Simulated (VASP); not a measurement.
Input of a VASP 6.6.1 run:

File INCAR:

```
ALGO     = Normal         # electronic algorithm
EDIFF    = 1E-6           # SCF threshold, eV
ENCUT    = 600            # plane-wave cutoff, eV
GGA      = PE             # functional
GGA_COMPAT= False        
ISIF     = 2              # what is computed and relaxed
ISMEAR   = 0              # smearing method
LASPH    = True           # aspherical terms in the spheres
LCHARG   = False          # write CHGCAR
LMAXMIX  = 6              # l up to which the mixer works
LREAL    = False          # projectors in reciprocal space
LWAVE    = False          # write WAVECAR
NBANDS   = 24             # bands
NELM     = 200            # most SCF steps
PREC     = Accurate       # precision mode
SIGMA    = 0.1            # smearing width, eV
```

Contents of KPOINTS:

```
k-points
0
Gamma
  10 10 12
```

The input POSCAR:

```
HoMoN2
1.0
    4.0098706567      0.0000000000      0.0000000000
    0.0000000000      4.0098706567      0.0000000000
    0.0000000000      0.0000000000      3.2753750609
Ho Mo N
1 1 2
Direct
    0.5000000000      0.5000000000      0.0000000000
    0.0000000000      0.0000000000      0.5000000000
    0.5000000000      0.0000000000      0.5000000000
    0.0000000000      0.5000000000      0.5000000000
```

Potentials or basis: VASP PAW PBE potentials, release 64 (Ho_3, Mo_sv, N), 4f in core.

Run with:

```bash
$ cat potpaw_PBE.64/Ho_3/POTCAR potpaw_PBE.64/Mo_sv/POTCAR potpaw_PBE.64/N/POTCAR > POTCAR
$ mpirun -np 1 vasp_std > vasp.out
```

(1) Estimate the pressure.

(2) Estimate the band gap on the k mesh.

Answers

(1) -4.8 GPa.

(2) zero (an odd number of electrons rules out a gap without spin polarisation).

Caveat: the cell stands under tension; spin-orbit coupling is left out, which moves the levels of the heavy elements; the 4f electrons are frozen in the core, so they carry no moment and show no levels; an odd number of electrons without spin polarisation forces a metal; a magnetic or distorted state may lie lower; the run has no spin polarisation.

Run time: the PBE single point behind this (4 atoms in its input) needed 4.3 min of wall time on one MPI rank of AMD EPYC 7R43 (Zen 3). The host was shared with other jobs.
